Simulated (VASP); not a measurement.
A run of VASP 6.6.1:

The input POSCAR:

```
BN
1.0
    0.0000000000      1.8075000000      1.8075000000
    1.8075000000      0.0000000000      1.8075000000
    1.8075000000      1.8075000000      0.0000000000
B N
1 1
Direct
    0.0000000000      0.0000000000      0.0000000000
    0.2500000000      0.2500000000      0.2500000000
```

The input INCAR.step1:

```
ALGO = Normal ; EDIFF = 1E-8
ENCUT = 500 ; GGA = PE
ISMEAR = 0 ; LASPH = T
LCHARG = F ; LREAL = F
LWAVE = T ; NELM = 80
PREC = Accurate ; SIGMA = 0.01
```

File INCAR.step2:

```
ALGO = Exact ; EDIFF = 1E-8
ENCUT = 500 ; GGA = PE
ISMEAR = 0 ; ISTART = 1
LASPH = T ; LCHARG = F
LOPTICS = T ; LREAL = F
LWAVE = T ; NBANDS = 64
NELM = 1 ; PREC = Accurate
SIGMA = 0.01
```

INCAR.step3

```
ALGO = EVGW0 ; EDIFF = 1E-8
ENCUT = 500 ; ENCUTGW = 100.0
GGA = PE ; ISMEAR = 0
ISTART = 1 ; LASPH = T
LCHARG = F ; LREAL = F
LWAVE = F ; NBANDS = 64
NBANDSGW = 12 ; NELMGW = 1
NOMEGA = 48 ; PREC = Accurate
PRECFOCK = Fast ; SIGMA = 0.01
```

The input KPOINTS:

```
k-points
0
Gamma
  6 6 6
```

Potentials or basis: VASP PAW PBE potentials, release 64 (B_GW, N_GW).

Command:

```sh
$ cat potpaw_PBE.64/B_GW/POTCAR potpaw_PBE.64/N_GW/POTCAR > POTCAR
$ cp INCAR.step1 INCAR
$ mpirun -np 1 vasp_std > vasp.out
$ cp INCAR.step2 INCAR
$ mpirun -np 1 vasp_std > vasp.out
$ cp INCAR.step3 INCAR
$ mpirun -np 1 vasp_std > vasp.out
```

Hardware: 1 thread of Intel(R) Xeon(R) 6975P-C (Granite Rapids), on a shared host.

**Question.** How long does it take, and how much memory?

**Answer.** Wall time 27 s on 1 thread of Intel(R) Xeon(R) 6975P-C (Granite Rapids) (shared host), peak memory 0.22 GiB. Counts: k points 16.
